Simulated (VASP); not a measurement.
# MnO (Fm-3m) in VASP: notebook

The runs below take MnO through elastic constants, single point, with LDA, r2SCAN+U.

All numbers are computed with VASP 6.6.1; they aren't measurements. Logs are shortened: lines on timing, memory, paths and dates and some standing lists are left out, and cuts for length are marked.

### Step 1. The cell of the first run

Symmetry: Fm-3m, No. 225, cubic system. The conventional cell has a = 4.448 Å, b = 4.448 Å, c = 4.448 Å, α = 90.00°, β = 90.00°, γ = 90.00°. Mn (site symmetry m-3m) has 6 O at 2.22 Å within 2.9 Å. Within 2.9 Å of O (site symmetry m-3m) lie 6 Mn at 2.22 Å.

### Step 2. Elastic constants, LDA, collinear spin, ferromagnetic start

INCAR reads:

```
SYSTEM = MnO
ALGO     = Normal         ! electronic algorithm
EDIFF    = 1E-8           ! SCF threshold, eV
ENCUT    = 600            ! plane-wave cutoff, eV
IBRION   = 6              ! ionic algorithm
ISIF     = 3              ! what is computed and relaxed
ISMEAR   = -1             ! smearing method
ISPIN    = 2              ! spin polarisation
LASPH    = .TRUE.         ! aspherical terms in the spheres
LCHARG   = .FALSE.        ! write CHGCAR
LMAXMIX  = 4              ! l up to which the mixer works
LORBIT   = 11             ! projections on sites
LREAL    = .FALSE.        ! projectors in reciprocal space
LWAVE    = .FALSE.        ! write WAVECAR
MAGMOM   = 4 0            ! initial moments
NELM     = 150            ! most SCF steps
NFREE    = 2            
NSW      = 1              ! ionic steps
POTIM    = 0.015          ! step
PREC     = Accurate       ! precision mode
SIGMA    = 0.05           ! smearing width, eV
```

KPOINTS reads:

```
k-points
0
G
  7 7 7
  0 0 0
```

POSCAR reads:

```
MnO
1.0
    0.0000000000      2.2239077028      2.2239077028
    2.2239077028      0.0000000000      2.2239077028
    2.2239077028      2.2239077028      0.0000000000
Mn O
1 1
Direct
    0.0000000000      0.0000000000      0.0000000000
    0.5000000000      0.5000000000      0.5000000000
```

Potentials or basis: VASP PAW LDA potentials, release 64 (Mn_pv, O).

Started as:

```console
> cat potpaw_LDA.64/Mn_pv/POTCAR potpaw_LDA.64/O/POTCAR > POTCAR
> mpirun -np 1 vasp_std > vasp.out
```

OUTCAR:

```text
SYSTEM = MnO
   EDIFF = 1E-8
   ENCUT = 600
   IBRION = 6
   ISIF = 3
   ISMEAR = -1
   ISPIN = 2
   LASPH = .TRUE.
   LORBIT = 11
   LREAL = .FALSE.
   NELM = 150
   NFREE = 2
   NSW = 1
   POTIM = 0.015
   PREC = Accurate

 ion  position               nearest neighbor table
   1  0.000  0.000  0.000-   2 2.22   2 2.22   2 2.22   2 2.22   2 2.22   2 2.22
   2  0.500  0.500  0.500-   1 2.22   1 2.22   1 2.22   1 2.22   1 2.22   1 2.22

  LATTYP: Found a face centered cubic cell.
 ALAT       =     4.4478154056

  Lattice vectors:

 A1 = (   0.0000000000,   2.2239077028,   2.2239077028)
 A2 = (   2.2239077028,   0.0000000000,   2.2239077028)
 A3 = (   2.2239077028,   2.2239077028,   0.0000000000)

Analysis of symmetry for initial positions (statically):
=====================================================================
 Subroutine PRICEL returns:
 Original cell was already a primitive cell.

 Routine SETGRP: Setting up the symmetry group for a
 face centered cubic supercell.

 Subroutine GETGRP returns: Found 48 space group operations
 (whereof 48 operations were pure point group operations)
 out of a pool of 48 trial point group operations.

The static configuration has the point symmetry O_h .

Analysis of symmetry for dynamics (positions and initial velocities):
=====================================================================
 Subroutine PRICEL returns:
 Original cell was already a primitive cell.

 Routine SETGRP: Setting up the symmetry group for a
 face centered cubic supercell.

 Subroutine GETGRP returns: Found 48 space group operations
 (whereof 48 operations were pure point group operations)
 out of a pool of 48 trial point group operations.

The dynamic configuration has the point symmetry O_h .

Analysis of structural, dynamic, and magnetic symmetry:
=====================================================================
 Subroutine PRICEL returns:
 Original cell was already a primitive cell.

 Routine SETGRP: Setting up the symmetry group for a
 face centered cubic supercell.

 Subroutine GETGRP returns: Found 48 space group operations
 (whereof 48 operations were pure point group operations)
 out of a pool of 48 trial point group operations.

The overall configuration has the point symmetry O_h .

 Subroutine INISYM returns: Found 48 space group operations
 (whereof 48 operations are pure point group operations),
 and found     1 'primitive' translations

----------------------------------------------------------------------------------------

                                     Primitive cell

  volume of cell :      21.9979

  direct lattice vectors                    reciprocal lattice vectors
     0.000000000  2.223907703  2.223907703    -0.224829474  0.224829474  0.224829474
     2.223907703  0.000000000  2.223907703     0.224829474 -0.224829474  0.224829474
     2.223907703  2.223907703  0.000000000     0.224829474  0.224829474 -0.224829474

  length of vectors
     3.145080435  3.145080435  3.145080435     0.389416073  0.389416073  0.389416073

  position of ions in fractional coordinates (direct lattice)
     0.000000000  0.000000000  0.000000000
     0.500000000  0.500000000  0.500000000

  ion indices of the primitive-cell ions
   primitive index   ion index
                 1           1
                 2           2

----------------------------------------------------------------------------------------

 KPOINTS: k-points

Automatic generation of k-mesh.
 Grid dimensions read from file:
 generate k-points for:    7    7    7

 Generating k-lattice:

  Cartesian coordinates                     Fractional coordinates (reciprocal lattice)
    -0.032118496  0.032118496  0.032118496     0.142857143  0.000000000  0.000000000
     0.032118496 -0.032118496  0.032118496     0.000000000  0.142857143  0.000000000
[... 307 lines left out ...]
      3     -42.5568      1.00000
      4     -12.8446      1.00000
      5       3.3505      1.00000
      6       3.3529      1.00000
      7       3.3529      1.00000
      8       4.1838      1.00000
      9       4.1880      1.00000
     10       4.1880      1.00000
     11       4.6817      1.00000
     12       4.6885      1.00000
     13       6.7899      0.99927
     14      21.1778      0.00000
[... 401 lines left out ...]
      2     -42.5742      1.00000
      3     -42.5673      1.00000
      4     -11.8067      1.00000
      5      -0.7946      1.00000
      6       1.0230      1.00000
      7       1.1622      1.00000
      8       4.9923      1.00000
      9       5.0767      1.00000
     10       5.4259      1.00000
     11       6.7828      0.99937
     12       7.3702      0.01235
     13      11.7738      0.00000
     14      14.7494      0.00000
     15      17.6003      0.00000

 [... further k-points ...]

 spin component 2

 k-point     1 :       0.0000    0.0000    0.0000
  band No.  band energies     occupation
      1     -38.4469      1.00000
      2     -38.4468      1.00000
      3     -38.4468      1.00000
      4     -12.4000      1.00000
      5       3.7746      1.00000
      6       3.7758      1.00000
      7       3.7758      1.00000
      8       7.5257      0.00056
      9       7.5270      0.00054
     10       7.5270      0.00054
     11       7.7851      0.00000
     12       8.1786      0.00000
     13       8.1811      0.00000
     14      21.7472      0.00000
[... 401 lines left out ...]
      2     -38.4681      1.00000
      3     -38.4593      1.00000
      4     -11.3890      1.00000
      5       0.0013      1.00000
      6       2.0230      1.00000
      7       2.2580      1.00000
      8       8.4824      0.00000
      9       8.6677      0.00000
     10       8.7330      0.00000
     11       9.8422      0.00000
     12      10.4146      0.00000
     13      12.8355      0.00000
     14      15.9839      0.00000
     15      18.8107      0.00000

 [... further k-points ...]

------------------------ aborting loop because EDIFF is reached ----------------------------------------

  FORCE on cell =-STRESS in cart. coord.  units (eV):
  Direction    XX          YY          ZZ          XY          YZ          ZX
  --------------------------------------------------------------------------------------
  -------------------------------------------------------------------------------------
  Total       -2.3718056     -2.3768525     -2.3768525     -0.0000000      0.0000000      0.0000000
  in kB     -172.7465543   -173.1141377   -173.1141377     -0.0000000      0.0000000      0.0000000
  external PRESSURE =    -172.9916099 kB  Pullay stress =       0.0000000 kB
[... 17 lines left out ...]
  FREE ENERGIE OF THE ION-ELECTRON SYSTEM (eV)
  ---------------------------------------------------
  free  energy   TOTEN  =       -17.5990552620 eV

  energy  without entropy=      -17.5944775377  energy(sigma->0) =      -17.59676640

 INTERNAL STRAIN TENSORS FROM STRAINED CELLS
 ============================================

 INTERNAL STRAIN TENSOR FOR ION    1 for displacements in x,y,z  (eV/Angst):
          X           Y           Z          XY          YZ          ZX
  --------------------------------------------------------------------------------
  x    -0.00000     0.00000     0.00000     0.00000     0.00000     0.00000
  y    -0.00000    -0.00000     0.00000    -0.00000     0.00000     0.00000
  z     0.00000    -0.00000     0.00000    -0.00000    -0.00000     0.00000

 INTERNAL STRAIN TENSORS FROM DISPLACED ATOMS
 ============================================

 INTERNAL STRAIN TENSOR FOR ION    1 for displacements in x,y,z  (eV/Angst):
          X           Y           Z          XY          YZ          ZX
  --------------------------------------------------------------------------------
  x     0.00000     0.00000     0.00000     0.00000     0.00000     0.00000
  y     0.00000     0.00000     0.00000     0.00000     0.00000     0.00000
  z     0.00000     0.00000     0.00000     0.00000     0.00000     0.00000

 INTERNAL STRAIN TENSOR FOR ION    2 for displacements in x,y,z  (eV/Angst):
          X           Y           Z          XY          YZ          ZX
  --------------------------------------------------------------------------------
  x     0.00000     0.00000     0.00000     0.00000     0.00000     0.00000
  y     0.00000     0.00000     0.00000     0.00000     0.00000     0.00000
  z     0.00000     0.00000     0.00000     0.00000     0.00000     0.00000

 Eigenvectors and eigenvalues of the dynamical matrix
 ----------------------------------------------------

   1 f  =    8.116500 THz    50.997476 2PiTHz  270.737311 cm-1    33.567133 meV
             X         Y         Z           dx          dy          dz
      0.000000  0.000000  0.000000     0.000000    0.474419    0.000000
      2.223908  2.223908  2.223908     0.000000   -0.880299    0.000000
[... 21 lines left out ...]
   6 f/i=    0.004617 THz     0.029011 2PiTHz    0.154015 cm-1     0.019095 meV
             X         Y         Z           dx          dy          dz
      0.000000  0.000000  0.000000     0.000000   -0.880299    0.000000
      2.223908  2.223908  2.223908     0.000000   -0.474419    0.000000

--------------------------------------------------------------------------------------------------------

 ELASTIC MODULI CONTR FROM IONIC RELAXATION (kBar)
 Direction    XX          YY          ZZ          XY          YZ          ZX
 --------------------------------------------------------------------------------
 XX           0.0000      0.0000      0.0000      0.0000      0.0000      0.0000
 YY           0.0000      0.0000      0.0000      0.0000      0.0000      0.0000
 ZZ           0.0000      0.0000      0.0000      0.0000      0.0000      0.0000
 XY           0.0000      0.0000      0.0000      0.0000      0.0000      0.0000
 YZ           0.0000      0.0000      0.0000      0.0000      0.0000      0.0000
 ZX           0.0000      0.0000      0.0000      0.0000      0.0000      0.0000
 --------------------------------------------------------------------------------

 TOTAL ELASTIC MODULI (kBar)
 Direction    XX          YY          ZZ          XY          YZ          ZX
 --------------------------------------------------------------------------------
 XX        1274.4502   1125.7228   1125.7228     -0.0000     -0.0000      0.0000
 YY        1125.7228   1274.4502   1125.7228     -0.0000     -0.0000      0.0000
 ZZ        1125.7228   1125.7228   1274.4502     -0.0000     -0.0000      0.0000
 XY          -0.0000     -0.0000     -0.0000    693.7057      0.0000      0.0000
 YZ          -0.0000     -0.0000     -0.0000      0.0000    693.7057      0.0000
 ZX           0.0000      0.0000      0.0000      0.0000      0.0000    693.7057
 --------------------------------------------------------------------------------

 total charge

# of ion       s       p       d       tot
------------------------------------------
    1        0.207   6.177   4.993  11.376
    2        1.547   3.377   0.000   4.924
--------------------------------------------------
tot          1.754   9.553   4.993  16.300

 magnetization (x)

# of ion       s       p       d       tot
------------------------------------------
    1        0.030   0.021   4.092   4.142
    2        0.029   0.155   0.000   0.185
--------------------------------------------------
tot          0.059   0.176   4.092   4.326
```

It took 11 min on 1 thread of Intel Xeon Platinum 8124M at 3.00GHz (Skylake/Cascade Lake), shared host; peak memory 0.26 GiB.

What came out:

* Net moment: 4.56 μB per cell
* Site moments: Mn +4.14; O +0.18 μB
* Valence electrons inside the program's atomic spheres: Mn 11.38; O 4.92
* Elastic constants C11, C12, C44: 110, 95, 69 GPa
* Voigt bulk modulus: 100 GPa
* Highest phonon frequency at Γ, LO-TO splitting left out: 271 cm⁻¹

Phonon frequencies in cm⁻¹ (negative: imaginary):
```
              q point        frequencies
(0.000, 0.000, 0.000)  0 0 0 271 271 271
```

Elastic tensor in Voigt notation (GPa, in the Cartesian axes of the cell as first typed):
```
110  95  95   0   0   0
 95 110  95   0   0   0
 95  95 110   0   0   0
  0   0   0  69   0   0
  0   0   0   0  69   0
  0   0   0   0   0  69
```

Clamped-ion elastic tensor (GPa):
```
110  95  95   0   0   0
 95 110  95   0   0   0
 95  95 110   0   0   0
  0   0   0  69   0   0
  0   0   0   0  69   0
  0   0   0   0   0  69
```

Note on the elastic constants: the cell is under a tension of 17.3 GPa (a pressure of −17.3 GPa), the mean of the first three numbers on OUTCAR's first "in kB" line. That line isn't among those quoted here. By convention, VASP's IBRION = 6 tables give the curvature of the energy in logarithmic strain, while the moduli and stability follow from the slopes of stress against strain. In a stressed cell the two differ by the pressure in the nine constants of the upper-left block (C11, C12, …, C33). So 17.3 GPa was taken from those nine, and the others, such as C44, are unchanged. That makes C11 110 GPa in place of 127, and the Voigt bulk modulus 100 GPa in place of 118. The table in the OUTCAR excerpt is as VASP printed it.

Caveat: the cell is under stress, which shifts elastic constants; a cell with one magnetic atom can't hold antiferromagnetic order, which such compounds often take.

### Step 3. Single point, r2SCAN+U, collinear spin, ferromagnetic start

POSCAR is that of step 2.

INCAR.step1 reads:

```
SYSTEM = MnO
PREC = Accurate
ENCUT = 770
ISMEAR = -1
SIGMA = 0.05
LREAL = .FALSE.
LASPH = .TRUE.
NELM = 200
ISPIN = 2
MAGMOM = 4 0
LMAXMIX = 4
LDAU = .TRUE.
LDAUTYPE = 2
LDAUL = 2 -1
LDAUU = 5 0
LDAUJ = 0 0
NBANDS = 22
GGA = PE
ALGO = Normal
EDIFF = 1E-5
LWAVE = .TRUE.
LCHARG = .FALSE.
GGA_COMPAT = .FALSE.
```

INCAR.step2 reads:

```
SYSTEM = MnO
PREC = Accurate
ENCUT = 770
EDIFF = 1E-6
ISMEAR = -1
SIGMA = 0.05
LREAL = .FALSE.
LASPH = .TRUE.
NELM = 200
ALGO = Normal
ISIF = 2
LWAVE = .FALSE.
LCHARG = .FALSE.
ISPIN = 2
MAGMOM = 4 0
LORBIT = 11
LMAXMIX = 4
LDAU = .TRUE.
LDAUTYPE = 2
LDAUL = 2 -1
LDAUU = 5 0
LDAUJ = 0 0
LDAUPRINT = 1
METAGGA = R2SCAN
LMIXTAU = .TRUE.
NBANDS = 22
ISTART = 1
GGA_COMPAT = .FALSE.
```

KPOINTS reads:

```
regular mesh
0
G
  10 10 10
  0 0 0
```

Potentials or basis: VASP PAW PBE potentials, release 64 (Mn_sv, O).

Started as:

```console
> cat potpaw_PBE.64/Mn_sv/POTCAR potpaw_PBE.64/O/POTCAR > POTCAR
> cp INCAR.step1 INCAR
> mpirun -np 1 vasp_std > vasp.out
> cp INCAR.step2 INCAR
> mpirun -np 1 vasp_std > vasp.out
```

It took 2.2 min on 1 thread of Intel Xeon 6975P-C (Granite Rapids), shared host; peak memory 0.22 GiB.

The run converged. Its results:

* Free energy: -23.3618 eV
* Pressure: 2.2 GPa
* Band gap on the k mesh: 1.08 eV (least direct gap 3.25 eV)
* Net moment: 5.00 μB per cell
* Site moments: Mn +4.61; O +0.15 μB
* Valence electrons inside the program's atomic spheres: Mn 12.93; O 5.05

Levels at points of the mesh, in eV from the valence-band top:
Spin up:
| k point | band 9 | band 10 | band 11 | band 12 | band 13 | band 14 | band 15 | band 16 | band 17 | band 18 |
| --- | --- | --- | --- | --- | --- | --- | --- | --- | --- | --- |
| (0.00, 0.00, 0.00) | -4.14 | -4.14 | -2.55 | -2.55 | -2.55 | 1.08 | 15.82 | 17.39 | 17.39 | 17.39 |
| (0.50, 0.00, 0.00) | -3.69 | -3.69 | -2.72 | 0.00 | 0.00 | 5.17 | 9.55 | 13.71 | 13.71 | 19.88 |
| (0.50, 0.50, 0.00) | -3.62 | -3.62 | -3.47 | -3.47 | -3.35 | 6.66 | 9.78 | 11.29 | 15.72 | 15.72 |
Spin down:
| k point | band 6 | band 7 | band 8 | band 9 | band 10 | band 11 |
| --- | --- | --- | --- | --- | --- | --- |
| (0.00, 0.00, 0.00) | -2.17 | -2.17 | -2.17 | 2.76 | 4.97 | 4.97 |
| (0.50, 0.00, 0.00) | -6.15 | -3.33 | -3.33 | 6.12 | 6.35 | 6.61 |
| (0.50, 0.50, 0.00) | -5.37 | -3.21 | -3.21 | 2.71 | 6.51 | 6.59 |

Eigenvalues of the final occupation matrices:
| site | spin | trace | eigenvalues |
| --- | --- | --- | --- |
| site 1 d | 1 | 4.71 | 0.93 0.93 0.93 0.96 0.96 |
| site 1 d | 2 | 0.11 | 0.01 0.01 0.01 0.04 0.04 |

Caveat: the PAW data sets were made with another functional, which shifts forces and pressure a little; a cell with one magnetic atom can't hold antiferromagnetic order, which such compounds often take.
